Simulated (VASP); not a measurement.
# LaBi (Fm-3m) in VASP: single point with LDA

Aim: the single point of LaBi with LDA.

Everything below comes from runs of VASP 6.6.1. Logs are shortened: lines on timing, memory, paths and dates and some standing lists are left out, and cuts for length are marked.

### 1 The cell of the first run

The structure is cubic, space group Fm-3m (No. 225). The conventional cell has a = 6.565 Å, b = 6.565 Å, c = 6.565 Å, α = 90.00°, β = 90.00°, γ = 90.00°. Within 4.3 Å of La (site symmetry m-3m) lie 6 Bi at 3.28 Å. Within 4.3 Å of Bi (site symmetry m-3m) lie 6 La at 3.28 Å.

### 2 Single point, LDA

Input file INCAR:

```
  PREC = Accurate
  ENCUT = 500
  EDIFF = 1E-6
  ISMEAR = 1
  SIGMA = 0.1
  LREAL = False
  LASPH = True
  NELM = 200
  ALGO = Normal
  ISIF = 2
  LWAVE = False
  LCHARG = True
  LELF = True
  LVHAR = True
  NBANDS = 20
  GGA_COMPAT = False
  LMAXMIX = 6
```

Input file KPOINTS:

```
regular mesh
0
Gamma
  8 8 8
```

Input file POSCAR:

```
LaBi
1.0
    4.6421560000      0.0000000000      0.0000000000
    2.3210780000      4.0202250243      0.0000000000
    2.3210780000      1.3400750081      3.7903045021
La Bi
1 1
Direct
    0.0000000000      0.0000000000      0.0000000000
    0.5000000000      0.5000000000      0.5000000000
```

Potentials or basis: VASP PAW LDA potentials, release 64 (La, Bi_d).

Started as:

```console
> cat potpaw_LDA.64/La/POTCAR potpaw_LDA.64/Bi_d/POTCAR > POTCAR
> mpirun -np 1 vasp_std > vasp.out
```

OUTCAR:

```text
PREC = Accurate
   ENCUT = 500
   EDIFF = 1E-6
   ISMEAR = 1
   LREAL = False
   LASPH = True
   NELM = 200
   ISIF = 2

 ion  position               nearest neighbor table
   1  0.000  0.000  0.000-   2 3.28   2 3.28   2 3.28   2 3.28   2 3.28   2 3.28
   2  0.500  0.500  0.500-   1 3.28   1 3.28   1 3.28   1 3.28   1 3.28   1 3.28

  LATTYP: Found a face centered cubic cell.
 ALAT       =     6.5649999738

  Lattice vectors:

 A1 = (   4.6421560000,   0.0000000000,   0.0000000000)
 A2 = (   2.3210780000,   4.0202250243,   0.0000000000)
 A3 = (   2.3210780000,   1.3400750081,   3.7903045021)

Analysis of symmetry for initial positions (statically):
=====================================================================
 Subroutine PRICEL returns:
 Original cell was already a primitive cell.

 Routine SETGRP: Setting up the symmetry group for a
 face centered cubic supercell.

 Subroutine GETGRP returns: Found 48 space group operations
 (whereof 48 operations were pure point group operations)
 out of a pool of 48 trial point group operations.

The static configuration has the point symmetry O_h .

Analysis of symmetry for dynamics (positions and initial velocities):
=====================================================================
 Subroutine PRICEL returns:
 Original cell was already a primitive cell.

 Routine SETGRP: Setting up the symmetry group for a
 face centered cubic supercell.

 Subroutine GETGRP returns: Found 48 space group operations
 (whereof 48 operations were pure point group operations)
 out of a pool of 48 trial point group operations.

The dynamic configuration has the point symmetry O_h .

 Subroutine INISYM returns: Found 48 space group operations
 (whereof 48 operations are pure point group operations),
 and found     1 'primitive' translations

----------------------------------------------------------------------------------------

                                     Primitive cell

  volume of cell :      70.7366

  direct lattice vectors                    reciprocal lattice vectors
     4.642156000  0.000000000  0.000000000     0.215417147 -0.124371148 -0.087943682
     2.321078000  4.020225024  0.000000000     0.000000000  0.248742295 -0.087943682
     2.321078000  1.340075008  3.790304502     0.000000000  0.000000000  0.263831046

  length of vectors
     4.642156000  4.642156000  4.642156000     0.263831046  0.263831046  0.263831046

  position of ions in fractional coordinates (direct lattice)
     0.000000000  0.000000000  0.000000000
     0.500000000  0.500000000  0.500000000

  ion indices of the primitive-cell ions
   primitive index   ion index
                 1           1
                 2           2

----------------------------------------------------------------------------------------

 KPOINTS: regular mesh

Automatic generation of k-mesh.
 Grid dimensions read from file:
 generate k-points for:    8    8    8

 Generating k-lattice:

  Cartesian coordinates                     Fractional coordinates (reciprocal lattice)
     0.026927143 -0.015546393 -0.010992960     0.125000000  0.000000000  0.000000000
     0.000000000  0.031092787 -0.010992960     0.000000000  0.125000000 -0.000000000
     0.000000000  0.000000000  0.032978881     0.000000000  0.000000000  0.125000000

  Length of vectors
     0.032978881  0.032978881  0.032978881

  Shift w.r.t. Gamma in fractional coordinates (k-lattice)
     0.000000000  0.000000000  0.000000000

 Subroutine IBZKPT returns following result:
 ===========================================

 Found     29 irreducible k-points:

 Following reciprocal coordinates:
            Coordinates               Weight
  0.000000  0.000000  0.000000      1.000000
  0.125000  0.000000  0.000000      8.000000
  0.250000  0.000000  0.000000      8.000000
  0.375000  0.000000  0.000000      8.000000
  0.500000  0.000000  0.000000      4.000000
  0.125000  0.125000  0.000000      6.000000
[... 16 lines left out ...]
  0.500000  0.250000  0.125000     48.000000
 -0.375000  0.250000  0.125000     24.000000
 [... further k-points ...]
   k-points           NKPTS =     29   k-points in BZ     NKDIM =     29   number of bands    NBANDS=     20
   number of dos      NEDOS =    301   number of ions     NIONS =      2
   total plane-waves  NPLWV =  46656
   dimension x,y,z NGX =    36 NGY =   36 NGZ =   36
   dimension x,y,z NGXF=    72 NGYF=   72 NGZF=   72
   ions per type =               1   1
   NGX,Y,Z   is equivalent  to a cutoff of  12.89, 12.89, 12.89 a.u.
   NGXF,Y,Z  is equivalent  to a cutoff of  25.78, 25.78, 25.78 a.u.
 SYSTEM =  unknown system
   PREC   = accura    normal or accurate (medium, high low for compatibility)
   ISTART =      0    job   : 0-new  1-cont  2-samecut
   ICHARG =      2    charge: 1-file 2-atom 10-const
   ISPIN  =      1    spin polarized calculation?
   LNONCOLLINEAR =      F non collinear calculations
   LSORBIT =      F    spin-orbit coupling
   LASPH  =      T    aspherical Exc in radial PAW
   ENCUT  =  500.0 eV  36.75 Ry    6.06 a.u.   8.46  8.46  8.46*2*pi/ulx,y,z
   NELM   =    200;   NELMIN=  2; NELMDL= -5     # of ELM steps
   EDIFF  = 0.1E-05   stopping-criterion for ELM
   LREAL  =      F    real-space projection
   EDIFFG = 0.1E-04   stopping-criterion for IOM
   NSW    =      0    number of steps for IOM
   IBRION =     -1    ionic relax: 0-MD 1-quasi-New 2-CG
   NFREE  =      0    steps in history (QN), initial steepest desc. (CG)
   ISIF   =      2    stress and relaxation
   ISYM   =      2    0-nonsym 1-usesym 2-fastsym
   POTIM  = 0.5000    time-step for ionic-motion
   TEBEG  =    0.0;   TEEND  =   0.0 temperature during run
   PSTRESS=    0.0 pullay stress
   NELECT =      26.0000    total number of electrons
   NUPDOWN=      -1.0000    fix difference up-down
   EMIN   =  10.00;   EMAX   =-10.00  energy-range for DOS
   EFERMI =   0.00;   METHOD = LEGACY
   ISMEAR =     1;   SIGMA  =   0.10  broadening in eV -4-tet -1-fermi 0-gaus
   EFERMI_NEDOS =   21; number of points for ismear=-14 and -15
   IALGO  =     38    algorithm
   IMIX   =      4    mixing-type and parameters
     AMIX     =   0.40;   BMIX     =  1.00
     AMIX_MAG =   1.60;   BMIX_MAG =  1.00
  volume/ion in A,a.u.               =      35.37       238.68
  Fermi-wavevector in a.u.,A,eV,Ry     =   1.172694  2.216070 18.710871  1.375210
  Thomas-Fermi vector in A             =   2.309118
   LORBIT       =      0    0 simple, 1 ext, 2 COOP (PROOUT), +10 PAW based schemes
   GGA     = CA    functional components
   LHFCALC =     F    Hartree Fock is set to
   AEXX    =    0.0000 exact exchange contribution
   IVDW    =     0    specifies the selected vdW correction
   LEPSILON=     F    determine dielectric tensor
   LRPA    =     F    only Hartree local field effects (RPA)
 non-spin polarized calculation
 Methfessel and Paxton  Order N= 1 SIGMA  =   0.10
  energy-cutoff  :      500.00
  volume of cell :       70.74
 maximum number of plane-waves:      1814
 NGX is ok and might be reduce to    36

 number of electron      25.9999996 magnetization

 Free energy of the ion-electron system (eV)
  ---------------------------------------------------
  ext. energy  EPLUGINS =         0.00000000
  ---------------------------------------------------
  free energy    TOTEN  =       -12.28569514 eV

  energy without entropy =      -12.28513734  energy(sigma->0) =      -12.28550921

 E-fermi :   6.6546     XC(G=0):  -9.8150

 val. band max:        6.6471623379   @ k =   0.1250   0.1250   0.0000
 cond. band min:       6.9440812269   @ k =   0.0000   0.0000   0.0000
 fundamental gap:      0.2969188890
 Fermi energy:         6.6545550987

 k-point     1 :       0.0000    0.0000    0.0000
  band No.  band energies     occupation
      1     -25.8498      2.00000
      2     -14.9226      2.00000
      3     -14.9226      2.00000
      4     -14.8684      2.00000
      5     -14.8684      2.00000
      6     -14.8684      2.00000
[... 12 lines left out ...]
     19       8.7215      0.00000
     20       8.7219      0.00000

 k-point     2 :       0.1250    0.0000    0.0000
  band No.  band energies     occupation
      1     -25.8473      2.00000
      2     -14.9253      2.00000
      3     -14.9253      2.00000
      4     -14.8684      2.00000
      5     -14.8676      2.00000
      6     -14.8676      2.00000
[... 12 lines left out ...]
     19       8.6753      0.00000
     20       8.7238      0.00000

 k-point     3 :       0.2500    0.0000    0.0000
  band No.  band energies     occupation
      1     -25.8413      2.00000
      2     -14.9321      2.00000
      3     -14.9321      2.00000
      4     -14.8683      2.00000
      5     -14.8653      2.00000
      6     -14.8653      2.00000
[... 12 lines left out ...]
     19       8.6570      0.00000
     20       8.7272      0.00000

 k-point     4 :       0.3750    0.0000    0.0000
  band No.  band energies     occupation
      1     -25.8353      2.00000
      2     -14.9390      2.00000
      3     -14.9390      2.00000
      4     -14.8683      2.00000
      5     -14.8629      2.00000
      6     -14.8629      2.00000
[... 12 lines left out ...]
     19       8.6858      0.00000
     20       8.7312      0.00000

 k-point     5 :       0.5000    0.0000    0.0000
  band No.  band energies     occupation
      1     -25.8328      2.00000
      2     -14.9419      2.00000
      3     -14.9419      2.00000
      4     -14.8683      2.00000
      5     -14.8619      2.00000
      6     -14.8619      2.00000
[... 12 lines left out ...]
     19       8.6971      0.00000
     20       8.7328      0.00000
[... 353 lines left out ...]
      6     -14.8566      2.00000
[... 12 lines left out ...]
     19       8.6838      0.00000
     20       9.0992      0.00000

 k-point    22 :       0.3750    0.2500    0.1250
  band No.  band energies     occupation
      1     -25.8375      2.00000
      2     -14.9363      2.00000
      3     -14.9243      2.00000
      4     -14.8689      2.00000
      5     -14.8632      2.00000
      6     -14.8630      2.00000
[... 12 lines left out ...]
     19       8.6575      0.00000
     20       8.7591      0.00000

 k-point    23 :       0.5000    0.2500    0.1250
  band No.  band energies     occupation
      1     -25.8330      2.00000
      2     -14.9370      2.00000
      3     -14.9259      2.00000
      4     -14.8675      2.00000
      5     -14.8628      2.00000
      6     -14.8608      2.00000
[... 12 lines left out ...]
     19       8.6810      0.00000
     20       8.7290      0.00000

 k-point    24 :      -0.3750    0.2500    0.1250
  band No.  band energies     occupation
      1     -25.8312      2.00000
      2     -14.9371      2.00000
      3     -14.9269      2.00000
      4     -14.8663      2.00000
      5     -14.8634      2.00000
      6     -14.8598      2.00000
[... 12 lines left out ...]
     19       8.6884      0.00000
     20       8.7172      0.00000

 [... further k-points ...]

------------------------ aborting loop because EDIFF is reached ----------------------------------------

  FORCE on cell =-STRESS in cart. coord.  units (eV):
  Direction    XX          YY          ZZ          XY          YZ          ZX
  --------------------------------------------------------------------------------------
  -------------------------------------------------------------------------------------
  Total       -0.6776846     -0.6776846     -0.6776846     -0.0000000     -0.0000000      0.0000000
  in kB      -15.3494925    -15.3494925    -15.3494925     -0.0000000     -0.0000000      0.0000000
  external PRESSURE =     -15.3494925 kB  Pullay stress =       0.0000000 kB

 VOLUME and BASIS-vectors are now :
 -----------------------------------------------------------------------------
  energy-cutoff  :      500.00
  volume of cell :       70.74
      direct lattice vectors                 reciprocal lattice vectors
     4.642156000  0.000000000  0.000000000     0.215417147 -0.124371148 -0.087943682
     2.321078000  4.020225024  0.000000000     0.000000000  0.248742295 -0.087943682
     2.321078000  1.340075008  3.790304502     0.000000000  0.000000000  0.263831046

 POSITION                                       TOTAL-FORCE (eV/Angst)
 -----------------------------------------------------------------------------------
      0.00000      0.00000      0.00000        -0.000000     -0.000000      0.000000
      4.64216      2.68015      1.89515         0.000000      0.000000      0.000000
 -----------------------------------------------------------------------------------
    total drift:                                0.000000      0.000000      0.000000

  FREE ENERGIE OF THE ION-ELECTRON SYSTEM (eV)
  ---------------------------------------------------
  free  energy   TOTEN  =       -12.2856951387 eV

  energy  without entropy=      -12.2851373450  energy(sigma->0) =      -12.28550921
```

Wall time 34 s (1 thread of Intel Xeon 8481C, shared host); peak memory 0.2 GiB.

Results:

| Item | Value |
| --- | --- |
| Free energy | -12.2857 eV |
| Pressure | -1.5 GPa |
| Band gap on the k mesh | zero (bands 13 and 14 overlap by 0.47 eV) |

Levels at points of the mesh, in eV from the Fermi level:
```
           k point  band 10  band 11  band 12  band 13  band 14  band 15  band 16  band 17
(0.00, 0.00, 0.00)   -10.42     0.29     0.29     0.29     1.28     1.28     1.28     1.71
(0.50, 0.00, 0.00)    -9.36    -3.23    -1.58    -1.58     1.66     1.84     1.84     2.01
(0.50, 0.50, 0.00)   -10.01    -1.51    -0.21    -0.21    -0.18     1.87     1.90     1.94
```

Caveat: spin-orbit coupling is left out, which moves the levels of the heavy elements.

The gap in the log of VASP goes by the Fermi energy; the results here count the filled bands.